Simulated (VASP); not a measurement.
Sn16HSe16 (a cell with a defect), 33 atoms in the cell. The cell holds a defect, 33 atoms: a = 11.812 Å, b = 8.416 Å, c = 9.117 Å, α = 90.00°, β = 90.00°, γ = 90.00°. 

| Item | Value |
| --- | --- |
| Program | VASP 6.6.1 |
| Task | electric field gradients |
| Functional | PBE |
| Potentials or basis | VASP PAW PBE potentials, release 64 (Sn_d, Se, H) |
| Cutoff | 400 eV |
| k mesh | 1 × 1 × 1, shifted |
| Occupations | gaussian, width 0.01 eV |
| Spin | collinear spin |
| Fixed moment | 1 μB |
| Dipole correction | no |
| Further INCAR settings | ALGO = Normal; EDIFF = 1e-08; NBANDS = 186 |

Potentials or basis: VASP PAW PBE potentials, release 64 (Sn_d, Se, H).

Command:

```console
$ cat potpaw_PBE.64/Sn_d/POTCAR potpaw_PBE.64/Se/POTCAR potpaw_PBE.64/H/POTCAR > POTCAR
$ mpirun -np 1 vasp_std > vasp.out
```

Hardware: 1 thread of Intel Xeon 8259CL (shared host).

Problem. How long does it take, and how much memory?

Solution. It took 75 min on 1 thread of Intel Xeon 8259CL, with other jobs on the host, peak memory 1.2 GiB. Counts: scf iterations 18, k points 4.
